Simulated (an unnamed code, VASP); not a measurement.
# Au2S3: VASP beside the unnamed code

Contents of INCAR:

```
SYSTEM = Au2S3
PREC = Accurate
ENCUT = 500
EDIFF = 1E-7
ISMEAR = 0
SIGMA = 0.15
LREAL = .FALSE.
LASPH = .TRUE.
NELM = 120
ALGO = Normal
ISIF = 3
LWAVE = .FALSE.
LCHARG = .FALSE.
GGA = PE
IBRION = 2
NSW = 36
EDIFFG = -0.08
GGA_COMPAT = .FALSE.
NELMIN = 4
```

KPOINTS

```
regular mesh
0
G
  3 3 2
  0 0 0
```

The input POSCAR:

```
Au2S3
1.0
    4.0825128200      0.0000000000      0.0000000000
   -2.0412564100      3.5355598200      0.0000000000
    0.0000000000      0.0000000000      6.5326119200
S Au
3 2
Direct
    0.6666666700      0.3333333300      0.3536560200
    0.3333333300      0.6666666700      0.6463439800
    0.0000000000      0.0000000000      0.0000000000
    0.6666666700      0.3333333300      0.7501509800
    0.3333333300      0.6666666700      0.2498490200
```

Input for the unnamed code:

```yaml
crystal:
  lattice:
    - [4.08251282, 0.0, 0.0]
    - [-2.04125641, 3.53555982, 0.0]
    - [0.0, 0.0, 6.53261192]
  atoms:
    - { symbol: S, position: [0.66666667, 0.33333333, 0.35365602] }
    - { symbol: S, position: [0.33333333, 0.66666667, 0.64634398] }
    - { symbol: S, position: [0.0, 0.0, 0.0] }
    - { symbol: Au, position: [0.66666667, 0.33333333, 0.75015098] }
    - { symbol: Au, position: [0.33333333, 0.66666667, 0.24984902] }
basis:
  ecutwfc: 420
kpoints:
  mp_grid: { grid: [3, 3, 2] }
hamiltonian:
  xc: pbe
scf:
  occupations: { method: gaussian, width: 0.15 }
  lower_state_search: "off"
output:
  forces: true
  stress: true
  eigenvalues: true
relax:
  adjacent_minimum: "off"
  f_tol: 0.08
  max_steps: 16
  cell: { stress_tol: 0.8 }
```

Change from the starting cell: species swapped into the Tm2O3 type (P-3m1, No. 164).

Alike in both runs: task relaxation of cell and atoms; functional PBE; k mesh 3 × 3 × 2; occupations gaussian, width 0.15 eV; no spin polarisation.

|  | VASP | unnamed code |
| --- | --- | --- |
| version | VASP 6.6.1 | unnamed code |
| potentials or method | VASP PAW PBE potentials, release 64 (S, Au), cutoff 500 eV | scalar-relativistic, plane waves, PAW |
| valence electrons in the cell | 40 | 56 |

|  | VASP | unnamed code | unnamed code less VASP |
| --- | --- | --- | --- |
| gap on the k mesh at the Fermi level, each at its own relaxed structure (eV) | none | none | - |
| relaxed volume (Å³/atom) | 20.40 | 20.76 | +0.367 |
| relaxed cell length with the largest relative difference (Å) | 8.322 | 8.415 | +0.0930 |

A gap of «none» marks a metal or a gap that the smearing closes. VASP's potentials hold 40 valence electrons a cell and the unnamed code's 56, so a difference there can come from the potentials and not from the codes.

The k mesh is coarse, so the values compare programs but aren't converged. Spin-orbit coupling is off throughout.

Run times:

- unnamed code: 19 s of wall time on 1 thread of an Arm Neoverse V1, started by `dft run input.yaml --threads 1 --pin off --max-ram 2560MiB --backend cpu --events-out ev --progress --plain --runs-dir out`.

Each time is that of a single run on a host shared with other jobs, which can slow it. The unnamed code's time covers its whole relaxation, of 13 steps. The unnamed code was a development build. These times show the scale of the cost.
